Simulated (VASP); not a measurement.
# Yb2Al6Cu (Fm-3m) in VASP: density of states with PBE

Aim: the density of states of Yb2Al6Cu with PBE.

Everything below comes from runs of VASP 6.6.1. Logs are shortened: lines on timing, memory, paths and dates and some standing lists are left out, and cuts for length are marked.

## Step 1: The cell of the first run

Symmetry: Fm-3m, No. 225, cubic system. The conventional cell has a = 8.769 Å, b = 8.769 Å, c = 8.769 Å, α = 90.00°, β = 90.00°, γ = 90.00°. Within 4.1 Å of Yb (site symmetry -43m) lie 12 Al at 3.11 Å and 4 Cu at 3.80 Å. Al (site symmetry 4mm) has 1 Cu at 2.44 Å and 4 Al at 2.75 Å and 4 Yb at 3.11 Å within 3.2 Å. Cu (site symmetry m-3m) has 6 Al at 2.44 Å within 3.2 Å.

## Step 2: Density of states, PBE

The input, POSCAR:

```
Yb2Al6Cu
1.0
    0.0000000000      4.3844695712      4.3844695712
    4.3844695712      0.0000000000      4.3844695712
    4.3844695712      4.3844695712      0.0000000000
Yb Al Cu
2 6 1
Direct
    0.2500000000      0.2500000000      0.2500000000
    0.7500000000      0.7500000000      0.7500000000
    0.7780745872      0.2219254128      0.7780745872
    0.7780745872      0.2219254128      0.2219254128
    0.7780745872      0.7780745872      0.2219254128
    0.2219254128      0.7780745872      0.2219254128
    0.2219254128      0.2219254128      0.7780745872
    0.2219254128      0.7780745872      0.7780745872
    0.5000000000      0.5000000000      0.5000000000
```

The input, INCAR.step1:

```
ALGO = Normal ; EDIFF = 1E-6
ENCUT = 520 ; GGA = PE
ISIF = 2 ; ISMEAR = 0
LASPH = True ; LCHARG = True
LMAXMIX = 6 ; LREAL = False
LWAVE = False ; NBANDS = 48
NELM = 100 ; PREC = Accurate
SIGMA = 0.1
```

The input, KPOINTS.step1:

```
k-points
0
Gamma
  8 8 8
```

The input, INCAR.step2:

```
ALGO = Normal ; EDIFF = 1E-6
ENCUT = 520 ; GGA = PE
ICHARG = 11 ; ISIF = 2
ISMEAR = -5 ; LASPH = True
LCHARG = False ; LMAXMIX = 6
LORBIT = 11 ; LREAL = False
LWAVE = False ; NEDOS = 1001
NELM = 100 ; PREC = Accurate
SIGMA = 0.1
```

The input, KPOINTS.step2:

```
k-points
0
Gamma
  12 12 12
```

Potentials or basis: VASP PAW PBE potentials, release 64 (Yb, Al, Cu).

Launch:

```bash
$ cat potpaw_PBE.64/Yb/POTCAR potpaw_PBE.64/Al/POTCAR potpaw_PBE.64/Cu/POTCAR > POTCAR
$ cp INCAR.step1 INCAR
$ cp KPOINTS.step1 KPOINTS
$ mpirun -np 1 vasp_std > vasp.out
$ cp INCAR.step2 INCAR
$ cp KPOINTS.step2 KPOINTS
$ mpirun -np 1 vasp_std > vasp.out
```

OUTCAR:

```text
EDIFF = 1E-6
   ENCUT = 520
   GGA = PE
   ICHARG = 11
   ISIF = 2
   ISMEAR = -5
   LASPH = True
   LORBIT = 11
   LREAL = False
   NELM = 100
   PREC = Accurate

 ion  position               nearest neighbor table
   1  0.250  0.250  0.250-   3 3.11   4 3.11   5 3.11   5 3.11   6 3.11   8 3.11   3 3.11   7 3.11
                             8 3.11   4 3.11   6 3.11   7 3.11
   2  0.750  0.750  0.750-   3 3.11   5 3.11   8 3.11   4 3.11   5 3.11   6 3.11   3 3.11   4 3.11
                             7 3.11   6 3.11   7 3.11   8 3.11
   3  0.778  0.222  0.778-   9 2.44   5 2.75   7 2.75   8 2.75   4 2.75   2 3.11   2 3.11   1 3.11
                             1 3.11
   4  0.778  0.222  0.222-   9 2.44   5 2.75   6 2.75   7 2.75   3 2.75   1 3.11   2 3.11   2 3.11
                             1 3.11
   5  0.778  0.778  0.222-   9 2.44   4 2.75   6 2.75   8 2.75   3 2.75   2 3.11   2 3.11   1 3.11
                             1 3.11
   6  0.222  0.778  0.222-   9 2.44   5 2.75   7 2.75   8 2.75   4 2.75   1 3.11   2 3.11   2 3.11
                             1 3.11
   7  0.222  0.222  0.778-   9 2.44   4 2.75   6 2.75   8 2.75   3 2.75   1 3.11   2 3.11   2 3.11
                             1 3.11
   8  0.222  0.778  0.778-   9 2.44   5 2.75   6 2.75   7 2.75   3 2.75   2 3.11   2 3.11   1 3.11
                             1 3.11
   9  0.500  0.500  0.500-   3 2.44   4 2.44   5 2.44   6 2.44   7 2.44   8 2.44

  LATTYP: Found a face centered cubic cell.
 ALAT       =     8.7689391424

  Lattice vectors:

 A1 = (   0.0000000000,   4.3844695712,   4.3844695712)
 A2 = (   4.3844695712,   0.0000000000,   4.3844695712)
 A3 = (   4.3844695712,   4.3844695712,   0.0000000000)

Analysis of symmetry for initial positions (statically):
=====================================================================
 Subroutine PRICEL returns:
 Original cell was already a primitive cell.

 Routine SETGRP: Setting up the symmetry group for a
 face centered cubic supercell.

 Subroutine GETGRP returns: Found 48 space group operations
 (whereof 48 operations were pure point group operations)
 out of a pool of 48 trial point group operations.

The static configuration has the point symmetry O_h .

Analysis of symmetry for dynamics (positions and initial velocities):
=====================================================================
 Subroutine PRICEL returns:
 Original cell was already a primitive cell.

 Routine SETGRP: Setting up the symmetry group for a
 face centered cubic supercell.

 Subroutine GETGRP returns: Found 48 space group operations
 (whereof 48 operations were pure point group operations)
 out of a pool of 48 trial point group operations.

The dynamic configuration has the point symmetry O_h .

 Subroutine INISYM returns: Found 48 space group operations
 (whereof 48 operations are pure point group operations),
 and found     1 'primitive' translations

----------------------------------------------------------------------------------------

                                     Primitive cell

  volume of cell :     168.5703

  direct lattice vectors                    reciprocal lattice vectors
     0.000000000  4.384469571  4.384469571    -0.114038880  0.114038880  0.114038880
     4.384469571  0.000000000  4.384469571     0.114038880 -0.114038880  0.114038880
     4.384469571  4.384469571  0.000000000     0.114038880  0.114038880 -0.114038880

  length of vectors
     6.200576331  6.200576331  6.200576331     0.197521134  0.197521134  0.197521134

  position of ions in fractional coordinates (direct lattice)
     0.250000000  0.250000000  0.250000000
     0.750000000  0.750000000  0.750000000
     0.778074587  0.221925413  0.778074587
     0.778074587  0.221925413  0.221925413
     0.778074587  0.778074587  0.221925413
     0.221925413  0.778074587  0.221925413
     0.221925413  0.221925413  0.778074587
     0.221925413  0.778074587  0.778074587
     0.500000000  0.500000000  0.500000000

  ion indices of the primitive-cell ions
   primitive index   ion index
                 1           1
                 2           2
                 3           3
                 4           4
                 5           5
                 6           6
                 7           7
                 8           8
                 9           9

----------------------------------------------------------------------------------------

 KPOINTS: k-points

Automatic generation of k-mesh.
 Grid dimensions read from file:
 generate k-points for:   12   12   12

 Generating k-lattice:

  Cartesian coordinates                     Fractional coordinates (reciprocal lattice)
    -0.009503240  0.009503240  0.009503240     0.083333333  0.000000000  0.000000000
     0.009503240 -0.009503240  0.009503240     0.000000000  0.083333333  0.000000000
     0.009503240  0.009503240 -0.009503240     0.000000000  0.000000000  0.083333333

  Length of vectors
     0.016460095  0.016460095  0.016460095

  Shift w.r.t. Gamma in fractional coordinates (k-lattice)
     0.000000000  0.000000000  0.000000000

 TETIRR: Found    247 inequivalent tetrahedra from    10368

 Subroutine IBZKPT returns following result:
 ===========================================

 Found     72 irreducible k-points:

 Following reciprocal coordinates:
            Coordinates               Weight
  0.000000  0.000000  0.000000      1.000000
  0.083333  0.000000  0.000000      8.000000
  0.166667  0.000000  0.000000      8.000000
  0.250000  0.000000  0.000000      8.000000
  0.333333  0.000000  0.000000      8.000000
  0.416667  0.000000  0.000000      8.000000
[... 16 lines left out ...]
  0.500000  0.166667  0.000000     24.000000
 -0.416667  0.166667  0.000000     24.000000
 [... further k-points ...]
   k-points           NKPTS =     72   k-points in BZ     NKDIM =     72   number of bands    NBANDS=     46
   number of dos      NEDOS =   1001   number of ions     NIONS =      9
   total plane-waves  NPLWV = 110592
   dimension x,y,z NGX =    48 NGY =   48 NGZ =   48
   dimension x,y,z NGXF=    96 NGYF=   96 NGZF=   96
   ions per type =               2   6   1
   NGX,Y,Z   is equivalent  to a cutoff of  12.87, 12.87, 12.87 a.u.
   NGXF,Y,Z  is equivalent  to a cutoff of  25.74, 25.74, 25.74 a.u.
 SYSTEM =  unknown system
   PREC   = accura    normal or accurate (medium, high low for compatibility)
   ISTART =      0    job   : 0-new  1-cont  2-samecut
   ICHARG =     11    charge: 1-file 2-atom 10-const
   ISPIN  =      1    spin polarized calculation?
   LNONCOLLINEAR =      F non collinear calculations
   LSORBIT =      F    spin-orbit coupling
   LASPH  =      T    aspherical Exc in radial PAW
   ENCUT  =  520.0 eV  38.22 Ry    6.18 a.u.  11.53 11.53 11.53*2*pi/ulx,y,z
   NELM   =    100;   NELMIN=  2; NELMDL=  0     # of ELM steps
   EDIFF  = 0.1E-05   stopping-criterion for ELM
   LREAL  =      F    real-space projection
   EDIFFG = 0.1E-04   stopping-criterion for IOM
   NSW    =      0    number of steps for IOM
   IBRION =     -1    ionic relax: 0-MD 1-quasi-New 2-CG
   NFREE  =      0    steps in history (QN), initial steepest desc. (CG)
   ISIF   =      2    stress and relaxation
   ISYM   =      2    0-nonsym 1-usesym 2-fastsym
   POTIM  = 0.5000    time-step for ionic-motion
   TEBEG  =    0.0;   TEEND  =   0.0 temperature during run
   PSTRESS=    0.0 pullay stress
   NELECT =      77.0000    total number of electrons
   NUPDOWN=      -1.0000    fix difference up-down
   EMIN   =  10.00;   EMAX   =-10.00  energy-range for DOS
   EFERMI =   0.00;   METHOD = LEGACY
   ISMEAR =    -5;   SIGMA  =   0.10  broadening in eV -4-tet -1-fermi 0-gaus
   EFERMI_NEDOS =   21; number of points for ismear=-14 and -15
   IALGO  =     38    algorithm
   IMIX   =      4    mixing-type and parameters
     AMIX     =   0.40;   BMIX     =  1.00
     AMIX_MAG =   1.60;   BMIX_MAG =  1.00
  volume/ion in A,a.u.               =      18.73       126.40
  Fermi-wavevector in a.u.,A,eV,Ry     =   1.260796  2.382558 21.627896  1.589606
  Thomas-Fermi vector in A             =   2.394287
   LORBIT       =     11    0 simple, 1 ext, 2 COOP (PROOUT), +10 PAW based schemes
   GGA     = PE    functional components
   LHFCALC =     F    Hartree Fock is set to
   AEXX    =    0.0000 exact exchange contribution
   IVDW    =     0    specifies the selected vdW correction
   LEPSILON=     F    determine dielectric tensor
   LRPA    =     F    only Hartree local field effects (RPA)
 non-spin polarized calculation
 Fermi weights with tetrahedron method with Bloechl corrections
  energy-cutoff  :      520.00
  volume of cell :      168.57
 maximum number of plane-waves:      4573
 NGX is ok and might be reduce to    48

 number of electron      76.9999972 magnetization

 Free energy of the ion-electron system (eV)
  ---------------------------------------------------
  ext. energy  EPLUGINS =         0.00000000
  ---------------------------------------------------
  free energy    TOTEN  =       -36.22455869 eV

  energy without entropy =      -36.22455869  energy(sigma->0) =      -36.22455869

 E-fermi :   5.7331     XC(G=0): -10.4644

 val. band max:        5.7543641647   @ k =  -0.4167   0.4167   0.0000
 cond. band min:       5.6704720090   @ k =   0.2500   0.2500   0.0000
 fundamental gap:     -0.0838921558
 Fermi energy:         5.7330951734

 k-point     1 :       0.0000    0.0000    0.0000
  band No.  band energies     occupation
      1     -45.6038      2.00000
      2     -45.6023      2.00000
      3     -17.9424      2.00000
      4     -17.9424      2.00000
      5     -17.9424      2.00000
      6     -17.9106      2.00000
[... 38 lines left out ...]
     45       8.5006      0.00000
     46      10.1533      0.00000

 k-point     2 :       0.0833    0.0000    0.0000
  band No.  band energies     occupation
      1     -45.6038      2.00000
      2     -45.6023      2.00000
      3     -17.9421      2.00000
      4     -17.9419      2.00000
      5     -17.9419      2.00000
      6     -17.9114      2.00000
[... 38 lines left out ...]
     45       8.5849      0.00000
     46      10.0654      0.00000

 k-point     3 :       0.1667    0.0000    0.0000
  band No.  band energies     occupation
      1     -45.6037      2.00000
      2     -45.6024      2.00000
      3     -17.9409      2.00000
      4     -17.9404      2.00000
      5     -17.9404      2.00000
      6     -17.9135      2.00000
[... 38 lines left out ...]
     45       8.8446      0.00000
     46      10.0284      0.00000

 k-point     4 :       0.2500    0.0000    0.0000
  band No.  band energies     occupation
      1     -45.6036      2.00000
      2     -45.6025      2.00000
      3     -17.9390      2.00000
      4     -17.9381      2.00000
      5     -17.9381      2.00000
      6     -17.9167      2.00000
[... 920 lines left out ...]
     45       8.7270      0.00000
     46       8.8316      0.00000

 k-point    23 :       0.5000    0.1667    0.0000
  band No.  band energies     occupation
      1     -45.6032      2.00000
      2     -45.6029      2.00000
      3     -17.9412      2.00000
      4     -17.9387      2.00000
      5     -17.9377      2.00000
      6     -17.9178      2.00000
[... 38 lines left out ...]
     45       8.8879      0.00000
     46       9.0425      0.00000

 k-point    24 :      -0.4167    0.1667    0.0000
  band No.  band energies     occupation
      1     -45.6031      2.00000
      2     -45.6030      2.00000
      3     -17.9441      2.00000
      4     -17.9351      2.00000
      5     -17.9337      2.00000
      6     -17.9219      2.00000
[... 38 lines left out ...]
     45       8.4314      0.00000
     46       9.1494      0.00000

 [... further k-points ...]
[... 5 lines left out ...]
  --------------------------------------------------------------------------------------
  -------------------------------------------------------------------------------------
  Total       -7.1267856     -7.1267856     -7.1267856     -0.0000000      0.0000000      0.0000000
  in kB      -67.7365537    -67.7365537    -67.7365537     -0.0000000      0.0000000      0.0000000
  external PRESSURE =     -67.7365537 kB  Pullay stress =       0.0000000 kB

 VOLUME and BASIS-vectors are now :
 -----------------------------------------------------------------------------
  energy-cutoff  :      520.00
  volume of cell :      168.57
      direct lattice vectors                 reciprocal lattice vectors
     0.000000000  4.384469571  4.384469571    -0.114038880  0.114038880  0.114038880
     4.384469571  0.000000000  4.384469571     0.114038880 -0.114038880  0.114038880
     4.384469571  4.384469571  0.000000000     0.114038880  0.114038880 -0.114038880

 POSITION                                       TOTAL-FORCE (eV/Angst)
 -----------------------------------------------------------------------------------
      2.19223      2.19223      2.19223        -0.000000     -0.000000      0.000000
      6.57670      6.57670      6.57670         0.000000     -0.000000      0.000000
      4.38447      6.82289      4.38447         0.000000      0.011765     -0.000000
      1.94605      4.38447      4.38447        -0.011765     -0.000000     -0.000000
      4.38447      4.38447      6.82289         0.000000     -0.000000      0.011765
      4.38447      1.94605      4.38447         0.000000     -0.011765     -0.000000
      4.38447      4.38447      1.94605         0.000000     -0.000000     -0.011765
      6.82289      4.38447      4.38447         0.011765     -0.000000     -0.000000
      4.38447      4.38447      4.38447         0.000000      0.000000     -0.000000
 -----------------------------------------------------------------------------------
    total drift:                               -0.000000     -0.000000      0.000000

  FREE ENERGIE OF THE ION-ELECTRON SYSTEM (eV)
  ---------------------------------------------------
  free  energy   TOTEN  =       -36.2245586917 eV

  energy  without entropy=      -36.2245586917  energy(sigma->0) =      -36.22455869

 total charge

# of ion       s       p       d       f       tot
--------------------------------------------------
    1        2.134   6.031   0.505  13.530  22.200
    2        2.134   6.031   0.505  13.530  22.200
    3        0.426   0.371   0.000   0.000   0.797
    4        0.426   0.371   0.000   0.000   0.797
    5        0.426   0.371   0.000   0.000   0.797
    6        0.426   0.371   0.000   0.000   0.797
    7        0.426   0.371   0.000   0.000   0.797
    8        0.426   0.371   0.000   0.000   0.797
    9        0.486   0.497   9.113   0.000  10.096
--------------------------------------------------
tot          7.309  14.788  10.124  27.059  59.281
```

Run time: 42 min. Hardware: 1 thread of Intel Xeon Platinum 8259CL at 2.50GHz (Skylake/Cascade Lake), shared host; peak memory 0.68 GiB.

What came out:

- Valence electrons inside the program's atomic spheres: Yb 22.20; Al 0.80; Cu 10.10

Caveat: spin-orbit coupling is left out, which moves the levels of the heavy elements; without U or exact exchange the f levels are misplaced, which can close gaps and shift moments and volumes; tetrahedron occupations give inexact forces and stress in metals. Spin polarisation is off, so any magnetic state and its effect on volume and gap are missing.
